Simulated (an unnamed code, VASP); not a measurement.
Two plane-wave programs on MoS2

The input INCAR:

```
ALGO = Normal
EDIFF = 1E-7
ENCUT = 520
GGA = PS
ISIF = 2
ISMEAR = -1
LASPH = T
LCHARG = F
LREAL = F
LWAVE = F
NBANDS = 20
NELM = 80
PREC = Accurate
SIGMA = 0.15
```

KPOINTS

```
k-points
0
Gamma
  11 11 11
```

File POSCAR:

```
MoS2
1.0
    1.5855000000      0.9153890000      6.1149970000
   -1.5855000000      0.9153890000      6.1149970000
    0.0000000000     -1.8307780000      6.1149970000
Mo S
1 2
Direct
    0.0000000000      0.0000000000      0.0000000000
    0.7500000000      0.7500000000      0.7500000000
    0.2500000000      0.2500000000      0.2500000000
```

Input for the unnamed code:

```yaml
crystal:
  lattice:
    - [1.5855, 0.915389, 6.114997]
    - [-1.5855, 0.915389, 6.114997]
    - [0.0, -1.830778, 6.114997]
  atoms:
    - { symbol: Mo, position: [0.0, 0.0, 0.0] }
    - { symbol: S, position: [0.75, 0.75, 0.75] }
    - { symbol: S, position: [0.25, 0.25, 0.25] }
basis:
  ecutwfc: 420.0
kpoints:
  mp_grid:
    grid: [11, 11, 11]
hamiltonian:
  xc: pbesol
scf:
  occupations:
    method: fermi_dirac
    width: 0.15
output:
  stress: true
```

Alike in both runs: task single point; functional PBEsol; k mesh 11 × 11 × 11; occupations fermi-dirac, width 0.15 eV; no spin polarisation.

```csv
,VASP,unnamed code
version,VASP 6.6.1,unnamed code
potentials or method,"VASP PAW PBE potentials, release 64 (Mo_sv, S), cutoff 520 eV","plane waves, PAW"
valence electrons in the cell,26,26
```

The unnamed code gave:

```
pressure (GPa)                                                : 3.1
traceless stress, the component that is largest in VASP (GPa) : 3.21
```

Estimate VASP's values.

pressure (GPa): 3.1; traceless stress, the component that is largest in VASP (GPa): 3.23.

VASP's potentials were made for PBE, not for PBEsol.

Run times:

|  | unnamed code | VASP |
| --- | --- | --- |
| wall time | 6.5 s | not given |
| run on | 1 thread | 1 core |
| processor | Arm Neoverse V1 | AMD EPYC 9R45 (Zen 5) |
| launch command | not recorded | `mpirun -np 1 vasp_std > vasp.out` |

Each run was timed once on a host shared with other jobs, which can slow it. A time includes anything else that the run computed. The unnamed code was a development build. These times show the scale of the cost.
